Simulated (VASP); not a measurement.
# Li16Nb16CuO48 (a cell with a defect) in VASP: a series of runs, part 2 of 2

VASP 6.6.1. The steps go on from the part before.

## (3) Single point, PBE, collinear spin

INCAR

```
SYSTEM = Li16Nb16CuO48
ALGO = Normal ; EDIFF = 1E-7
ENCUT = 520 ; GGA = PE
ISIF = 2 ; ISMEAR = -1
ISPIN = 2 ; LASPH = .TRUE.
LCHARG = .FALSE. ; LMAXMIX = 4
LORBIT = 11 ; LREAL = Auto
LWAVE = .FALSE. ; MAGMOM = 0 0 0 0 0 0 0 0 0 0 0 0 0 0 0 0 0.05 0 0.06 0 0 0.05 0 0.07 0 0.08 0 0.05 0.08 0 0.06 0.01 0 0 0 0 0 0 0 0 0 0 0 0 0 0 0 0 0 0 0 0 -0.01 0 0 -0.01 -0.01 0 -0.01 0 0 0 0 0 0 0 -0.01 0 0 0 0 0 0 0 0 0 0 0 0 0 0
NBANDS = 328 ; NCORE = 4
NELM = 150 ; NUPDOWN = 1.0
PREC = Accurate ; SIGMA = 0.01
```

KPOINTS

```
k-points
0
G
  1 1 1
  0 0 0
```

POSCAR

```
Li16Nb16CuO48
1.0
    5.1899002700      2.9963903200      9.3444465000
   -5.1899002700      2.9963903200      9.3444465000
    0.0000000000     -5.9927806400      9.3444465000
Li Nb O Cu
16 16 48 1
Direct
    0.3193474620      0.3715272701      0.3787229161
    0.1163134022      0.1048731053      0.1050630997
    0.3652091446      0.3549056711      0.8564184760
    0.1065903664      0.1146138346      0.6122388499
    0.3612346468      0.8590401663      0.3615738282
    0.1077814855      0.6116019568      0.1127956492
    0.3538305646      0.8565695122      0.8708216414
    0.1096813208      0.6116368237      0.6052320156
    0.8654943397      0.3646247921      0.3671122291
    0.6082785034      0.0940692005      0.0935208369
    0.8588241951      0.3555434259      0.8646208990
    0.6098394934      0.1159554365      0.6041852889
    0.8645810648      0.8622586695      0.3556540764
    0.6087453400      0.6080326096      0.1171247059
    0.8608141910      0.8586029732      0.8619813167
    0.6053196870      0.6055029275      0.6137985657
    0.4958860944      0.5034710186      0.5043056239
    0.2490493331      0.2491346912      0.2469163944
    0.4974760987      0.5015449631      1.0075843589
    0.2485555709      0.2510899163      0.7465364027
    0.5001915127      0.9862147248      0.5168158902
    0.2507845849      0.7485087926      0.2551371551
    0.4995767121      0.9982600905      0.9956879877
    0.2547244346      0.7439189986      0.7584510079
    0.9916778283      0.5048220375      0.5011729766
    0.7785218427      0.2489091609      0.2538381438
    1.0068267423      0.5009374451      0.9947594238
    0.7503118907      0.2475989551      0.7552895176
    1.0013942269      0.9956544249      0.5135769910
    0.7506603300      0.7505142771      0.2472675291
    0.9953686483      1.0037173637      1.0052176672
    0.7534157842      0.7488031715      0.7488619403
    0.1351610719      0.3267953901      0.4449103064
    0.3191094297      0.4439258936      0.1449304936
    0.4362129840      0.1253170291      0.3295306827
    0.1969428061      0.0717456026      0.3887870234
    0.3898731035      0.1957998174      0.0674581126
    0.0695409589      0.3940537458      0.1942873860
    0.1408562262      0.3216142275      0.9432385950
    0.3190228103      0.4464930825      0.6400456886
    0.4464650388      0.1409820974      0.8170300578
    0.1987013177      0.0713959812      0.8853574410
    0.3883981894      0.1987918485      0.5662120390
    0.0685345857      0.3919849243      0.6943815320
    0.1382470587      0.8259610444      0.4394018378
    0.3209459843      0.9476576418      0.1359236512
    0.4440982035      0.6434509745      0.3197550427
    0.1910428095      0.5733784801      0.3927636758
    0.3901364474      0.6950956793      0.0706476784
    0.0755995920      0.8891102146      0.1888594284
    0.1342294018      0.8263827792      0.9416812294
    0.3164141279      0.9465042703      0.6429964143
    0.4426772179      0.6431729781      0.8218139979
    0.1973934034      0.5666253540      0.8927746117
    0.3911028247      0.6947024929      0.5717308457
    0.0753888881      0.8859965648      0.6913970849
    0.6387714958      0.3273005781      0.4387824565
    0.8249537261      0.4521334599      0.1389206000
    0.9560168166      0.1444908179      0.3171753711
    0.7040831872      0.0721421422      0.3883023930
    0.8997019285      0.1947914659      0.0684297386
    0.5950014562      0.4050625463      0.1678184397
    0.6363692197      0.3242776735      0.9402516779
    0.8156083930      0.4504410678      0.6374475521
    0.9435280690      0.1443880501      0.8204984670
    0.6954573738      0.0681977289      0.8902558058
    0.8931813754      0.1954645000      0.5714731055
    0.5751027403      0.3872758169      0.6897347060
    0.6390300647      0.8189489363      0.4490274761
    0.8145178780      0.9515039400      0.1424037908
    0.9434809760      0.6454960592      0.3186005832
    0.6967359273      0.5733453097      0.3871843913
    0.8917280403      0.6996601878      0.0676993380
    0.5715019524      0.8909144485      0.1922216775
    0.6408073388      0.8180329023      0.9449067331
    0.8181747042      0.9507500841      0.6379844920
    0.9457510725      0.6432442962      0.8182192267
    0.6998328024      0.5744047660      0.8744875593
    0.8910026676      0.7008676075      0.5661798566
    0.5673029801      0.8928231081      0.6974231042
    0.5812961472      0.2115032996      0.2458587552
```

Potentials or basis: VASP PAW PBE potentials, release 64 (Li_sv, Nb_sv, O, Cu).

Launch:

```
$ cat potpaw_PBE.64/Li_sv/POTCAR potpaw_PBE.64/Nb_sv/POTCAR potpaw_PBE.64/O/POTCAR potpaw_PBE.64/Cu/POTCAR > POTCAR
$ mpirun -np 4 vasp_gam > vasp.out
```

OUTCAR:

```text
SYSTEM = Li16Nb16CuO48
   EDIFF = 1E-7
   ENCUT = 520
   GGA = PE
   ISIF = 2
   ISMEAR = -1
   ISPIN = 2
   LASPH = .TRUE.
   LORBIT = 11
   LREAL = Auto
   NELM = 150
   NUPDOWN = 1.0
   PREC = Accurate

 ion  position               nearest neighbor table
   1  0.319  0.372  0.379-  48 1.90  33 2.00  43 2.06  34 2.24  81 2.47  25 2.81
   2  0.116  0.105  0.105-  46 2.02  39 2.10  59 2.11  61 2.21  50 2.25  42 2.25
   3  0.365  0.355  0.856-  37 2.05  68 2.08  54 2.11  41 2.23  40 2.26  39 2.28
   4  0.107  0.115  0.612-  65 2.05  52 2.08  33 2.09  67 2.23
   5  0.361  0.859  0.362-  55 2.07  36 2.08  74 2.09  47 2.25
   6  0.108  0.612  0.113-  71 2.05  34 2.09  51 2.11  38 2.26  73 2.26
   7  0.354  0.857  0.871-  49 2.00  42 2.04  80 2.13  53 2.26  51 2.27
   8  0.110  0.612  0.605-  40 2.08  77 2.10  45 2.10  48 2.20  79 2.25  44 2.27
   9  0.865  0.365  0.367-  67 2.03  72 2.04  38 2.04
  10  0.608  0.094  0.094-  66 2.02  74 2.05  70 2.10  37 2.14  63 2.22  81 2.47
  11  0.859  0.356  0.865-  61 2.05  78 2.07  44 2.10  65 2.22
  12  0.610  0.116  0.604-  76 2.07  41 2.07  57 2.08  60 2.23
[... 1007 lines left out ...]
  external PRESSURE =      15.2243444 kB  Pullay stress =       0.0000000 kB

 VOLUME and BASIS-vectors are now :
 -----------------------------------------------------------------------------
  energy-cutoff  :      520.00
  volume of cell :      871.89
      direct lattice vectors                 reciprocal lattice vectors
     5.189900270  2.996390320  9.344446500     0.096340965  0.055622482  0.035671811
    -5.189900270  2.996390320  9.344446500    -0.096340965  0.055622482  0.035671811
     0.000000000 -5.992780640  9.344446500     0.000000000 -0.111244964  0.035671811

 POSITION                                       TOTAL-FORCE (eV/Angst)
 -----------------------------------------------------------------------------------
     -0.27081     -0.19947      9.99480         0.086402     -0.053579      0.037423
      0.05937      0.03314      3.04862        -0.003044     -0.004453      0.003655
      0.05347     -2.97458     14.73183        -0.001546      0.000627     -0.008496
     -0.04164     -3.00620      7.78806        -0.000382     -0.001409     -0.005173
     -2.58356      1.48959     14.78150        -0.008374      0.003624     -0.008059
     -2.61478      1.47959      7.77625         0.001554     -0.003887      0.002299
[... 73 lines left out ...]
     -1.68942      0.19560     20.16110         0.012062      0.009175      0.000708
      1.91919      0.90216      9.70569         0.128917      0.090793     -0.101851
 -----------------------------------------------------------------------------------
    total drift:                               -0.001240      0.008092     -0.000104

  FREE ENERGIE OF THE ION-ELECTRON SYSTEM (eV)
  ---------------------------------------------------
  free  energy   TOTEN  =      -640.1730413558 eV

  energy  without entropy=     -640.1730413557  energy(sigma->0) =     -640.17304136

 total charge

# of ion       s       p       d       tot
------------------------------------------
    1        2.020   0.057   0.000   2.077
    2        2.014   0.047   0.000   2.060
    3        2.013   0.045   0.000   2.058
    4        2.012   0.044   0.000   2.056
    5        2.012   0.043   0.000   2.055
    6        2.012   0.044   0.000   2.057
[... 73 lines left out ...]
   80        1.568   3.506   0.000   5.074
   81        0.421   0.453   9.298  10.171
--------------------------------------------------
tot        143.310 267.196  42.892 453.398

 magnetization (x)

# of ion       s       p       d       tot
------------------------------------------
    1       -0.000   0.000   0.000   0.000
    2       -0.000  -0.000   0.000  -0.000
    3       -0.000  -0.000   0.000  -0.000
    4       -0.000   0.000   0.000   0.000
    5       -0.000   0.000   0.000   0.000
    6       -0.000   0.000   0.000   0.000
[... 73 lines left out ...]
   80       -0.000  -0.000   0.000  -0.000
   81        0.001   0.000  -0.002  -0.001
--------------------------------------------------
tot          0.003  -0.087   0.883   0.799
```

Run time: 16 min. Hardware: 4 MPI ranks of AMD EPYC, shared host; peak memory 0.52 GiB.

What came out:

```yaml
Free_energy: -640.1730 eV
Largest_force: 0.188 eV/Å
Net_moment: 1.00 μB per cell
Site_moments: Li +0.00, -0.00 (each value once); Nb +0.11, +0.01, +0.10, +0.00, +0.09, +0.13, +0.15, +0.08 (each value once); O -0.00, +0.00, -0.01 (each value once); Cu -0.00 μB
Valence_electrons_inside_the_program's_atomic_spheres: Li 2.08, 2.06, 2.07 (each value once); Nb 10.42, 10.46, 10.41, 10.47, 10.43, 10.44, 10.45 (each value once); O 5.07, 5.06, 5.08, 5.03, 5.05 (each value once); Cu 10.17
```

Forces in eV/Å, atoms in the order of the input:
```
Li   0.086 -0.054  0.037
Li  -0.003 -0.004  0.004
Li  -0.002  0.001 -0.008
Li   0.000 -0.001 -0.005
Li  -0.008  0.004 -0.008
Li   0.002 -0.004  0.002
Li  -0.002  0.006 -0.004
Li   0.000 -0.008  0.001
Li  -0.002  0.000  0.002
Li  -0.001  0.011 -0.031
Li  -0.002  0.003 -0.002
Li  -0.003  0.001  0.002
Li   0.000 -0.004  0.000
Li   0.000  0.008 -0.005
Li  -0.004  0.006 -0.009
Li  -0.002 -0.001  0.002
Nb   0.009  0.001  0.014
Nb   0.001 -0.002  0.044
Nb  -0.007  0.000  0.025
Nb  -0.005  0.001  0.055
Nb  -0.042  0.024  0.031
Nb  -0.007  0.009  0.032
Nb  -0.015 -0.009  0.014
Nb  -0.011  0.006  0.014
Nb   0.032  0.024  0.023
Nb  -0.021 -0.014  0.056
Nb  -0.001  0.004  0.033
Nb  -0.004  0.030  0.016
Nb   0.021  0.019  0.016
Nb   0.004 -0.005  0.038
Nb   0.002  0.015  0.016
Nb  -0.013  0.013  0.053
O   -0.007 -0.009 -0.006
O    0.024 -0.003  0.010
O   -0.028 -0.068 -0.061
O   -0.013 -0.017 -0.020
O    0.004 -0.004 -0.006
O   -0.011  0.013 -0.011
O   -0.010  0.009 -0.015
O    0.010 -0.001 -0.009
O   -0.021  0.010 -0.036
O   -0.012 -0.007 -0.001
O   -0.005 -0.003 -0.014
O    0.006  0.006  0.001
O   -0.016  0.000 -0.010
O    0.008 -0.014 -0.033
O   -0.007 -0.012 -0.006
O   -0.008 -0.001  0.002
O    0.001 -0.014  0.006
O    0.005  0.007 -0.005
O   -0.005  0.009 -0.007
O    0.014 -0.013 -0.007
O   -0.011 -0.008 -0.006
O   -0.018  0.000 -0.004
O    0.001 -0.010 -0.002
O    0.002  0.014 -0.003
O   -0.018  0.008 -0.004
O    0.009 -0.006 -0.016
O   -0.009 -0.018 -0.005
O    0.010 -0.013  0.015
O    0.007 -0.013  0.008
O   -0.046  0.035  0.036
O   -0.007  0.003 -0.004
O    0.010 -0.013 -0.018
O   -0.009 -0.015 -0.006
O   -0.013  0.000 -0.002
O   -0.001 -0.019 -0.003
O    0.009  0.006  0.003
O    0.006  0.013 -0.010
O   -0.009 -0.008 -0.013
O   -0.007 -0.008 -0.006
O   -0.012 -0.008 -0.007
O    0.007 -0.002 -0.007
O    0.002  0.013 -0.007
O    0.009  0.015 -0.028
O    0.008  0.000 -0.010
O   -0.004 -0.011 -0.008
O   -0.005 -0.018 -0.013
O    0.016 -0.004 -0.005
O    0.012  0.009  0.001
Cu   0.129  0.091 -0.102
```

Caveat: the k points lie up to 0.73 Å⁻¹ apart; the cutoff is under 1.25 times the usual one of these potentials, so pressure, stress and relaxed cells hold a basis-set (Pulay) error; the total moment is fixed, so each spin has its own Fermi level and the state may be an excited one.

## (4) Single point, PBE, collinear spin

INCAR

```
SYSTEM = Li16Nb16CuO48
PREC     = Accurate       ! precision mode
ENCUT    = 520            ! plane-wave cutoff, eV
EDIFF    = 1E-7           ! SCF threshold, eV
ISMEAR   = -1             ! smearing method
SIGMA    = 0.01           ! smearing width, eV
LREAL    = Auto         
LASPH    = .TRUE.         ! aspherical terms in the spheres
NELM     = 150            ! most SCF steps
ALGO     = Normal         ! electronic algorithm
ISIF     = 2              ! what is computed and relaxed
LWAVE    = .FALSE.        ! write WAVECAR
LCHARG   = .TRUE.         ! write CHGCAR
ISPIN    = 2              ! spin polarisation
MAGMOM   = 0 0 0 0 0 0 0 0 0 0 0 0 0 0 0 0 0.05 0 0.06 0 0 0.05 0 0.07 0 0.08 0 0.05 0.08 0 0.06 0.01 0 0 0 0 0 0 0 0 0 0 0 0 0 0 0 0 0 0 0 0 -0.01 0 0 -0.01 -0.01 0 -0.01 0 0 0 0 0 0 0 -0.01 0 0 0 0 0 0 0 0 0 0 0 0 0 0 ! initial moments
LORBIT   = 11             ! projections on sites
NUPDOWN  = 1.0            ! fixed moment
LMAXMIX  = 4              ! l up to which the mixer works
GGA      = PE             ! functional
LELF     = .TRUE.         ! ELF
LVHAR    = .TRUE.       
NBANDS   = 328            ! bands
NCORE    = 4
```

KPOINTS

```
regular mesh
0
G
  1 1 1
  0 0 0
```

POSCAR

```
Li16Nb16CuO48
1.0
    5.1899002700      2.9963903200      9.3444465000
   -5.1899002700      2.9963903200      9.3444465000
    0.0000000000     -5.9927806400      9.3444465000
Li Nb O Cu
16 16 48 1
Direct
    0.3237453144      0.3400687494      0.3544613365
    0.1111289064      0.1076837535      0.1112407038
    0.3609146157      0.3570185871      0.8590499818
    0.1070772920      0.1094657772      0.6122699589
    0.3603859593      0.8560885482      0.3618948480
    0.1062872170      0.6105502787      0.1113796705
    0.3612667906      0.8572726609      0.8623280456
    0.1075497294      0.6130370921      0.6098363341
    0.8565403531      0.3591756899      0.3669625030
    0.6053438686      0.1118935388      0.1116797468
    0.8568853337      0.3585169903      0.8642640319
    0.6096425025      0.1116221426      0.6119532186
    0.8613214950      0.8567743942      0.3593944148
    0.6111937943      0.6120936190      0.1077033522
    0.8613079442      0.8560103472      0.8593548161
    0.6088431409      0.6132682741      0.6167003326
    0.4969337768      0.5083282154      0.5159224888
    0.2458567097      0.2461384107      0.2451218399
    0.4957415412      0.4989706977      1.0072506382
    0.2466875272      0.2513617981      0.7518543474
    0.4989568634      1.0005112025      0.4990689260
    0.2520818787      0.7479553765      0.2541406140
    0.5012036366      0.9974738665      0.9976977504
    0.2497001793      0.7473914384      0.7615517647
    0.9958097924      0.5006958468      0.5009255622
    0.7622185545      0.2413120131      0.2575012121
    0.9981163996      0.5012053096      0.9977084788
    0.7545733545      0.2424583115      0.7581000050
    0.9976775390      0.9977902580      0.5095336496
    0.7500589534      0.7511574331      0.2478032049
    0.9951635545      1.0035933889      1.0065898152
    0.7489941644      0.7499984226      0.7473358606
    0.1314052230      0.3208951841      0.4446652934
    0.3167958774      0.4429670880      0.1412158138
    0.4401448310      0.1417165532      0.3208289999
    0.1986195049      0.0667090703      0.3849641949
    0.3900860296      0.1954129247      0.0661423174
    0.0665064299      0.3892424966      0.1947264120
    0.1398205970      0.3206071153      0.9441113366
    0.3193357243      0.4485829093      0.6476282369
    0.4468835568      0.1393657016      0.8193816690
    0.1992261358      0.0710911110      0.8854901089
    0.3907947480      0.2065823450      0.5632678954
    0.0701400092      0.3906205413      0.6946847721
    0.1360548224      0.8240568675      0.4394156122
    0.3222957414      0.9445150196      0.1366681931
    0.4468378397      0.6428751327      0.3225688572
    0.2045118124      0.5608568101      0.3913572467
    0.3928302572      0.6927774468      0.0711483435
    0.0768415669      0.8843066013      0.1896633860
    0.1359905813      0.8267884413      0.9390044592
    0.3198084017      0.9510929793      0.6380192811
    0.4436179123      0.6433529643      0.8214350413
    0.1956569962      0.5697543582      0.8914413014
    0.3945540287      0.6981945455      0.5706571716
    0.0768176808      0.8868993358      0.6877250458
    0.6413084523      0.3269072278      0.4425993960
    0.8199385628      0.4498942652      0.1345895741
    0.9471254724      0.1415138455      0.3183449268
    0.6956818781      0.0714161251      0.3893504821
    0.8961925391      0.1925948185      0.0694839214
    0.5836476789      0.3880340934      0.1799346450
    0.6369877760      0.3236931238      0.9413730099
    0.8189032177      0.4490173047      0.6383857527
    0.9449380444      0.1427746534      0.8195742667
    0.6970792547      0.0665189684      0.8914525068
    0.8920325561      0.1930223996      0.5715754291
    0.5761341343      0.3872335873      0.6937693811
    0.6393025362      0.8233182110      0.4442698321
    0.8183306374      0.9475290738      0.1413071821
    0.9463856628      0.6433983378      0.3194531062
    0.7001750376      0.5718033993      0.3890986531
    0.8915154482      0.6961721954      0.0692347862
    0.5709722728      0.8902136674      0.1943000214
    0.6415123564      0.8187912929      0.9436692345
    0.8179212961      0.9471765737      0.6404863454
    0.9457011022      0.6427779402      0.8179390371
    0.6975452708      0.5723708038      0.8820318230
    0.8930668738      0.6967852601      0.5671329802
    0.5698666228      0.8934304511      0.6929916907
    0.4454541382      0.4139082526      0.3855891427
```

Launch:

```
$ cat potpaw_PBE.64/Li_sv/POTCAR potpaw_PBE.64/Nb_sv/POTCAR potpaw_PBE.64/O/POTCAR potpaw_PBE.64/Cu/POTCAR > POTCAR
$ mpirun -np 4 vasp_gam > vasp.out
```

Wall time 13 min (4 MPI ranks of Intel Xeon Platinum 8259CL at 2.50GHz (Skylake/Cascade Lake), shared host); peak memory 0.55 GiB.

Results (log left out):

* Free energy: -640.3901 eV
* Largest force: 0.047 eV/Å
* Net moment: 1.00 μB per cell
* Site moments: Li -0.00, +0.00 (each value once); Nb +0.10, +0.00, +0.09, +0.12, +0.11 (each value once); O -0.00, +0.00, -0.01 (each value once); Cu +0.02 μB
* Valence electrons inside the program's atomic spheres: Li 2.11, 2.06 (each value once); Nb 10.42, 10.50, 10.41, 10.45, 10.46 (each value once); O 5.08, 5.07, 5.06, 5.04 (each value once); Cu 9.99

Forces in eV/Å, atoms in the order of the input:
```
Li   0.007  0.005  0.019
Li   0.001  0.001 -0.004
Li  -0.004  0.003 -0.001
Li   0.000  0.004 -0.002
Li   0.001  0.004 -0.003
Li   0.001  0.006 -0.003
Li  -0.004  0.001 -0.005
Li   0.002  0.002 -0.002
Li  -0.003 -0.001 -0.005
Li   0.005  0.000 -0.003
Li   0.002  0.002 -0.005
Li   0.000  0.002 -0.006
Li  -0.002  0.002 -0.003
Li  -0.001 -0.006 -0.008
Li   0.000  0.001 -0.002
Li  -0.001  0.003 -0.005
Nb   0.010  0.005  0.026
Nb  -0.008  0.005  0.043
Nb   0.010  0.004  0.018
Nb   0.008  0.003  0.034
Nb   0.000  0.012  0.037
Nb  -0.023  0.002  0.018
Nb   0.006 -0.007  0.037
Nb  -0.013  0.019  0.023
Nb   0.019  0.010  0.032
Nb  -0.007  0.010  0.014
Nb   0.005  0.001  0.038
Nb  -0.014  0.009  0.022
Nb   0.007  0.010  0.018
Nb  -0.012  0.006  0.039
Nb   0.014  0.005  0.021
Nb  -0.004  0.007  0.039
O   -0.013 -0.007 -0.017
O    0.008  0.004 -0.014
O    0.002 -0.009 -0.016
O   -0.008 -0.014 -0.012
O    0.009 -0.002 -0.014
O   -0.003  0.012 -0.012
O   -0.009  0.005 -0.006
O    0.007  0.002 -0.008
O   -0.008 -0.005 -0.009
O   -0.007 -0.009 -0.014
O    0.009 -0.015 -0.016
O   -0.009  0.007 -0.013
O   -0.010  0.009 -0.002
O    0.013 -0.002 -0.010
O   -0.008 -0.007  0.006
O   -0.019 -0.001 -0.008
O    0.003 -0.006  0.002
O    0.011  0.008 -0.002
O   -0.004  0.010 -0.009
O    0.007 -0.011 -0.013
O   -0.001 -0.013 -0.001
O   -0.004 -0.015 -0.017
O    0.006 -0.016 -0.009
O    0.006  0.010 -0.012
O    0.005  0.003  0.018
O    0.011 -0.010 -0.012
O   -0.001 -0.019 -0.002
O   -0.011 -0.003 -0.003
O    0.002 -0.012  0.001
O    0.021  0.034 -0.025
O   -0.006  0.007 -0.006
O    0.007 -0.017 -0.014
O   -0.008 -0.010 -0.004
O   -0.010 -0.006 -0.013
O    0.009 -0.008 -0.006
O    0.011  0.006 -0.006
O   -0.001  0.007 -0.006
O    0.011 -0.004 -0.007
O   -0.012 -0.002 -0.010
O   -0.006 -0.017 -0.019
O    0.017  0.002 -0.019
O   -0.004  0.010 -0.016
O    0.001  0.009 -0.014
O    0.013  0.000 -0.006
O   -0.010 -0.005 -0.010
O   -0.007 -0.011 -0.014
O    0.007 -0.009 -0.006
O    0.000  0.007 -0.007
Cu  -0.020 -0.019  0.007
```

Caveat: the k points lie up to 0.73 Å⁻¹ apart; the cutoff is under 1.25 times the usual one of these potentials, so pressure, stress and relaxed cells hold a basis-set (Pulay) error; the total moment is fixed, so each spin has its own Fermi level and the state may be an excited one.
